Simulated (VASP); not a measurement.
Te2Mo, 3 atoms in the cell. The cell holds a slab with vacuum, 3 atoms: a = 3.561 Å, b = 3.561 Å, c = 17.524 Å, α = 90.00°, β = 90.00°, γ = 120.00°. 

```yaml
Program: VASP 6.6.1
Task: single point
Functional: r2SCAN
Potentials_or_basis: VASP PAW PBE potentials, release 64 (Te, Mo_sv)
Cutoff: 520 eV
k_mesh: 12 × 12 × 2
Occupations: gaussian, width 0.02 eV
Spin: no spin polarisation
Dipole_correction: no
Further_INCAR_settings: ALGO = Normal; EDIFF = 1e-06; NBANDS = 20
```

Potentials or basis: VASP PAW PBE potentials, release 64 (Te, Mo_sv).

Run with:

```console
$ cat potpaw_PBE.64/Te/POTCAR potpaw_PBE.64/Mo_sv/POTCAR > POTCAR
$ cp INCAR.step1 INCAR
$ mpirun -np 1 vasp_std > vasp.out
$ cp INCAR.step2 INCAR
$ mpirun -np 1 vasp_std > vasp.out
```

Hardware: 1 thread of Intel(R) Xeon(R) Platinum 8488C (Sapphire Rapids), with other jobs on the host.

Question: How long does it take, and how much memory?

Answer: Wall time 7.9 min on 1 thread of Intel(R) Xeon(R) Platinum 8488C (Sapphire Rapids) (shared host), peak memory 0.45 GiB. Counts: k points 38.
